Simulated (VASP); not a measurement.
Wanted: the native input for a VASP 6.6.1 run.

```yaml
Task: single point
Functional: PBE
Potentials_or_basis: VASP PAW PBE potentials, release 64 (Sr_sv, Ti_sv, O)
Cutoff: 520 eV
k_mesh: 6 × 6 × 6
Occupations: gaussian, width 0.05 eV
Spin: collinear spin
Starting_moments: "[0.0, 1.0, 0.0, 0.0, 0.0] μB"
Hubbard_terms: Ti d U = 3.0 eV
Dipole_correction: no
Further_INCAR_settings: ALGO = Normal; EDIFF = 1e-07; NBANDS = 32
```

The structure of SrTiO3 lies in POSCAR:

```
SrTiO3
1.0
    3.8990000000      0.0000000000      0.0000000000
    0.0000000000      3.8990000000      0.0000000000
    0.0000000000      0.0000000000      3.8990000000
Sr Ti O
1 1 3
Direct
    0.5000000000      0.5000000000      0.5000000000
    0.0000000000      0.0000000000      0.0000000000
    0.5000000000      0.0000000000      0.0000000000
    0.0000000000      0.5000000000      0.0000000000
    0.0000000000      0.0000000000      0.5000000000
```

The input as run:

INCAR

```
SYSTEM = SrTiO3
ALGO = Normal
EDIFF = 1E-7
ENCUT = 520
GGA = PE
ISIF = 2
ISMEAR = 0
ISPIN = 2
LASPH = .TRUE.
LCHARG = .FALSE.
LDAU = .TRUE.
LDAUJ = 0 0 0
LDAUL = -1 2 -1
LDAUPRINT = 1
LDAUTYPE = 2
LDAUU = 0 3 0
LMAXMIX = 4
LORBIT = 11
LREAL = .FALSE.
LWAVE = .FALSE.
MAGMOM = 0 1 0 0 0
NBANDS = 32
NELM = 150
PREC = Accurate
SIGMA = 0.05
```

KPOINTS

```
k-points
0
G
  6 6 6
  0 0 0
```

Potentials or basis: VASP PAW PBE potentials, release 64 (Sr_sv, Ti_sv, O).

Launch:

```console
$ cat potpaw_PBE.64/Sr_sv/POTCAR potpaw_PBE.64/Ti_sv/POTCAR potpaw_PBE.64/O/POTCAR > POTCAR
$ mpirun -np 1 vasp_std > vasp.out
```

It gave:

```yaml
Pressure: 8.8 GPa
Band_gap_on_the_k_mesh: 2.25 eV (least direct gap 2.65 eV)
Net_moment: 0.00 μB per cell
Valence_electrons_inside_the_program's_atomic_spheres: Sr 8.00; Ti 10.23; O 5.07
```

Caveat: the cell stands under pressure.

Run time: 2.9 min on 1 thread of Intel Xeon 8481C (shared host), peak memory 0.22 GiB.
